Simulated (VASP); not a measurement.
Runs of VASP 6.6.1 on MgSe. The structure is cubic, space group F-43m (No. 216). The conventional cell has a = 5.947 Å, b = 5.947 Å, c = 5.947 Å, α = 90.00°, β = 90.00°, γ = 90.00°. Mg (site symmetry -43m) has 4 Se at 2.58 Å within 3.4 Å. Se (site symmetry -43m) has 4 Mg at 2.58 Å within 3.4 Å. 

```tsv
task	level	potentials or basis	k mesh	cutoff (eV)	GW scheme	GW iterations	cutoff of the response function	frequency points	empty bands	gap on the mesh (eV)	pressure (GPa)
single point	PBE	VASP PAW PBE potentials, release 64 (Mg, Se)	4 × 4 × 4	600	-	-	-	-	-	2.63	1.2
single point	r2SCAN	VASP PAW PBE potentials, release 64 (Mg, Se)	4 × 4 × 4	660	-	-	-	-	-	3.31	-0.1
single point	PBEsol	VASP PAW PBE potentials, release 64 (Mg, Se)	2 × 2 × 2	600	-	-	-	-	-	(a)	(c)
single point	PBE	VASP PAW PBE potentials, release 64 (Mg, Se)	8 × 8 × 8	600	-	-	-	-	-	(b)	1.1
```

Alike in all rows: no spin polarisation; cell as given; smearing gaussian 0.01 eV.

Question: Fill in the values left out.

Answer: (a) 2.39; (b) 2.64; (c) 3.0.

Caveats: some runs use coarse meshes; the PAW data sets were made with another functional, which shifts forces and pressure a little (some runs).

A k mesh can miss the band edges, and the runs leave out spin-orbit coupling on Se.

Wall-clock times with 2 atoms in the input: PBEsol single point, 3.9 s; PBE single point (2 runs), 5.5 to 8.9 s each; r2SCAN single point, 19 s. They ran on one MPI rank of Intel Xeon 6975P-C (Granite Rapids). Launch command: `mpirun -np 1 vasp_std > vasp.out`. Each time covers all that its run computed. The hosts were shared with other jobs, which can slow a run.
